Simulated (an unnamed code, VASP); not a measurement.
One calculation of Ta, two programs

```
Ta
1.0
    -1.67605    1.65128    1.65128
     1.67605   -1.65128    1.65128
     1.67605    1.65128   -1.65128
Ta
1
Direct
  0.00000 0.00000 0.00000
```

Change from the starting cell: strain +0.0150 x Voigt [1, 0, 0, 0, 0, 0], atoms carried along.

Alike in both runs: task single point; functional r2SCAN; k mesh 20 × 20 × 20; occupations gaussian, width 0.15 eV; no spin polarisation.

```csv
,VASP,unnamed code
version,VASP 6.6.1,unnamed code
potentials or method,"VASP PAW PBE potentials, release 64 (Ta_pv)","scalar-relativistic, plane waves, PAW"
plane-wave cutoff (eV),520,500
valence electrons in the cell,11,13
```

VASP gave:

| Quantity | Value |
| --- | --- |
| gap on the k mesh at the Fermi level (eV) | none |
| pressure (GPa) | -1.9 |
| traceless stress, the component that is largest in VASP (GPa) | -1.15 |

Task: Which values does the unnamed code return?

Result: gap on the k mesh at the Fermi level (eV): none; pressure (GPa): -2.5; traceless stress, the component that is largest in VASP (GPa): -1.15.

VASP's potentials were made for PBE, not for r2SCAN. A gap of «none» marks a metal or a gap that the smearing closes. The functional is the same, so the differences come from potentials, cutoffs and numerics. VASP's potentials hold 11 valence electrons a cell and the unnamed code's 13, so a difference there can come from the potentials and not from the codes.

Spin-orbit coupling is off throughout.

Time and hardware:

- unnamed code: 45 s of wall time on 1 thread of an Intel Xeon at 2.5 GHz (Skylake/Cascade Lake), started by `dft run input.yaml --threads 1 --pin off --max-ram 2560MiB --backend cpu --events-out ev --progress --plain --runs-dir out`.

Each run was timed once on a shared host, so it is rough. A run may also have computed things that aren't shown. The unnamed code was a development build.
